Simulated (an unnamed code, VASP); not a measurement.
## Two plane-wave programs on CsO

INCAR

```
PREC = Accurate
ENCUT = 520
EDIFF = 1E-6
ISMEAR = 0
SIGMA = 0.05
LREAL = False
LASPH = True
NELM = 100
ALGO = Normal
ISIF = 2
LWAVE = False
LCHARG = True
GGA = CA
LELF = True
LVHAR = True
NBANDS = 23
```

File KPOINTS:

```
regular mesh
0
Gamma
  8 8 8
```

Contents of POSCAR:

```
CsO
1.0
   -2.1610000000      3.2150000000      3.5705750000
    2.1610000000     -3.2150000000      3.5705750000
    2.1610000000      3.2150000000     -3.5705750000
Cs O
2 2
Direct
    0.2500000000      0.2500000000      0.0000000000
    0.7500000000      0.7500000000      0.0000000000
    0.6200000000      0.0000000000      0.6200000000
    0.3800000000      0.0000000000      0.3800000000
```

Input for the unnamed code:

```yaml
crystal:
  lattice:
    - [-2.161, 3.215, 3.570575]
    - [2.161, -3.215, 3.570575]
    - [2.161, 3.215, -3.570575]
  atoms:
    - { symbol: Cs, position: [0.25, 0.25, 0.0] }
    - { symbol: Cs, position: [0.75, 0.75, 0.0] }
    - { symbol: O, position: [0.62, 0.0, 0.62] }
    - { symbol: O, position: [0.38, 0.0, 0.38] }
basis:
  ecutwfc: 420
kpoints:
  mp_grid: { grid: [8, 8, 8] }
hamiltonian:
  xc: lda
scf:
  occupations: { method: gaussian, width: 0.05 }
output:
  forces: true
  stress: true
  eigenvalues: true
```

Change from the starting cell: strain +0.000 along x and y, -0.050 along z, atoms carried along.

Alike in both runs: task single point; functional LDA; k mesh 8 × 8 × 8; occupations gaussian, width 0.05 eV; no spin polarisation.

```csv
,VASP,unnamed code
version,VASP 6.6.1,unnamed code
potentials or method,"VASP PAW LDA potentials, release 64 (Cs_sv, O)","scalar-relativistic, plane waves, PAW"
plane-wave cutoff (eV),520,420
valence electrons in the cell,30,30
```

```tsv
	VASP	unnamed code	unnamed code less VASP
gap on the k mesh at the Fermi level (eV)	1.67	1.68	+0.012
least direct gap on the mesh (eV)	1.83	1.84	+0.012
pressure (GPa)	-1.9	-2.3	-0.40
traceless stress, the component that is largest in VASP (GPa)	-2.64	-2.85	-0.206
rms of the force components (eV/Å)	0.482	0.566	+0.0846
```

LDA's correlation is that of Perdew and Zunger in VASP and of Perdew and Wang (1992) in the unnamed code. Atom by atom the forces differ by 0.085 eV/Å (rms over components).

Spin-orbit coupling is off throughout.

Time and hardware:

|  | unnamed code | VASP |
| --- | --- | --- |
| wall time | 9.3 s | not given |
| run on | 1 thread | 1 core |
| processor | Arm Neoverse V2 | AMD EPYC 9R45 (Zen 5) |
| launch command | `dft run input.yaml --threads 1 --pin off --max-ram 2560MiB --backend cpu --events-out ev --progress --plain --runs-dir out` | `mpirun -np 1 vasp_std > vasp.out` |

Each time is that of a single run on a host shared with other jobs, which can slow it. A run may also have computed things that aren't shown. The unnamed code was a development build. These times show the scale of the cost.
